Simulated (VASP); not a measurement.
Runs of VASP 6.6.1 on Zr3Os. The structure is that of space group Pm-3m (No. 221), or close to it. The cells are those of the table. 

| task | cell | k mesh | cutoff (eV) | gap on the mesh (eV) | pressure (GPa) | relaxed volume (Å³/atom) |
| --- | --- | --- | --- | --- | --- | --- |
| single point | a = 4.312 Å, 4 atoms | 4 × 4 × 4 | 520 | none | (a) | - |
| single point | a = 4.322 Å, 4 atoms | 12 × 12 × 12 | 520 | none | -0.1 | - |
| relaxation of cell and atoms | relaxed from a = 4.312 Å, 4 atoms | 12 × 12 × 12 | 600 | none | 0.0 | 20.17 |
| relaxation of cell and atoms | relaxed from a = 3.929 Å, 4 atoms | 4 × 4 × 4 | 600 | none | 0.0 | 20.08 |

Alike in all rows: level PBE; potentials or basis VASP PAW PBE potentials, release 64 (Zr_sv, Os); no spin polarisation; smearing gaussian 0.1 eV.

Question: Estimate the missing entries.

Answer: (a) 0.3.

Caveats: some runs use coarse meshes; spin-orbit coupling is left out, which moves the levels of the heavy elements; the volume moved by over 15 % at a fixed basis, so the end points are rough (at least some runs).

A k mesh can miss the band edges, and the runs leave out spin-orbit coupling on Os, Zr.

A gap of «none» marks levels without a gap at the run's occupations.

Wall-clock times with 4 atoms in the input: PBE single point (2 runs), 32 s to 6 min each; PBE cell relaxation (2 runs), 2 to 15 min each. They ran on one MPI rank of Intel Xeon Platinum 8259CL (Skylake/Cascade Lake). Launch command: `mpirun -np 1 vasp_std > vasp.out`. This isn't a like-for-like benchmark. The hosts were shared with other jobs.
